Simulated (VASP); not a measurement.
Input of a VASP 6.6.1 run:

Contents of INCAR:

```
PREC     = Accurate       # precision mode
ENCUT    = 520            # plane-wave cutoff, eV
EDIFF    = 1E-6           # SCF threshold, eV
ISMEAR   = -1             # smearing method
SIGMA    = 0.01           # smearing width, eV
LREAL    = Auto         
LASPH    = T              # aspherical terms in the spheres
NELM     = 120            # most SCF steps
ALGO     = Normal         # electronic algorithm
ISIF     = 2              # what is computed and relaxed
LWAVE    = F              # write WAVECAR
LCHARG   = T              # write CHGCAR
GGA      = PE             # functional
LELF     = T              # ELF
LVHAR    = T            
NBANDS   = 84             # bands
NELECT   = 123.0        
GGA_COMPAT= F
```

KPOINTS

```
Automatic mesh
0
Gamma
  1 1 1
  0.25 0.25 0.25
```

POSCAR

```
Si16HC15
1.0
   -4.3797049987      4.3797049987     -4.3797049987
    4.3797049987      4.3797049987      4.3797049987
    4.3797049987     -4.3797049987     -4.3797049987
Si C H
16 15 1
Direct
    0.0033013585      0.0060680347      0.7525230741
   -0.0013423894      0.2510728924      0.5000806305
   -0.0008182717      0.5039851901      0.2504504642
    0.0037198672      0.7535583330      0.0025934099
    0.2515601200      0.0013875913      0.4982590796
    0.2277049324      0.2570945637      0.2505743993
    0.2488893587      0.4993761958     -0.0018952166
    0.2533702219      0.7535484446      0.7529513499
    0.5010794343     -0.0242326638      0.2502905188
    0.5013015265      0.2569548315     -0.0230845168
    0.5012375727      0.5039531986      0.7484227627
    0.5012576653      0.7517653872      0.5027827892
    0.7490753838      0.0014264282      0.0008224830
    0.7508803464      0.2510649642      0.7478907009
    0.7747179806      0.5306756343      0.5239871783
    0.7535334438      0.7517901938      0.2504760756
    0.0032223815      0.0027649431      0.0002786012
    0.0007348859      0.2518883950      0.7499456634
   -0.0007154368      0.5008182738      0.4982919156
    0.0016895134      0.7523896183      0.2504476205
    0.2510154617      0.0026961253      0.7523842343
    0.2533376261      0.2529289775      0.5007148573
    0.2511331505      0.5063307288      0.2504539944
    0.2479043821      0.7466595639     -0.0028811935
    0.5012044538      0.0000109123      0.5036512262
    0.5012214853      0.5062548760      0.0003528866
    0.5012362108      0.7523767723      0.7509388827
    0.7544125469      0.0000594957      0.2504247599
    0.7515062812      0.2529260702      0.0025687382
    0.7490932261      0.5008206272      0.7485493413
    0.7513974473      0.7565859148      0.5006282427
    0.5005191099      0.1801513809      0.2500637052
```

Potentials or basis: VASP PAW PBE potentials, release 64 (Si, C, H).

Launch:

```sh
$ cat potpaw_PBE.64/Si/POTCAR potpaw_PBE.64/C/POTCAR potpaw_PBE.64/H/POTCAR > POTCAR
$ mpirun -np 1 vasp_std > vasp.out
```

Question: Estimate the largest force.

Answer: 0.040 eV/Å.

Forces on the atoms (eV/Å):
```
Si   0.000 -0.001 -0.005
Si   0.003  0.005 -0.001
Si  -0.001  0.000 -0.003
Si   0.006  0.003  0.002
Si   0.007  0.000 -0.001
Si  -0.005 -0.006  0.005
Si   0.000  0.001 -0.002
Si   0.000  0.002  0.004
Si   0.031  0.020  0.016
Si   0.001  0.007  0.009
Si   0.004 -0.002  0.001
Si   0.001  0.000  0.005
Si  -0.006  0.008  0.001
Si   0.004 -0.002  0.002
Si  -0.006  0.002 -0.012
Si  -0.005 -0.003  0.002
C   -0.002 -0.015  0.006
C    0.005  0.009  0.000
C   -0.003  0.001 -0.005
C    0.000 -0.004  0.001
C   -0.009 -0.005  0.003
C    0.003 -0.011 -0.002
C   -0.003 -0.001 -0.005
C    0.005  0.004 -0.005
C   -0.006  0.007  0.008
C    0.001 -0.002 -0.005
C    0.000  0.007 -0.001
C    0.006 -0.009  0.002
C   -0.008  0.003 -0.004
C    0.001 -0.003  0.000
C   -0.006 -0.005  0.000
H   -0.017 -0.012 -0.017
```

Caveat: the k points lie up to 1.01 Å⁻¹ apart, too coarse for converged energies and pressures of a metal; the cell carries a net charge on a neutralising background, which shifts energy and pressure; an odd number of electrons without spin polarisation forces a metal; a magnetic or distorted state may lie lower.

Time and hardware: the PBE single point behind this (32 atoms in its input) took 99 s of wall time on one MPI rank of Intel Xeon 8481C. The host was shared with other jobs, which can slow a run.
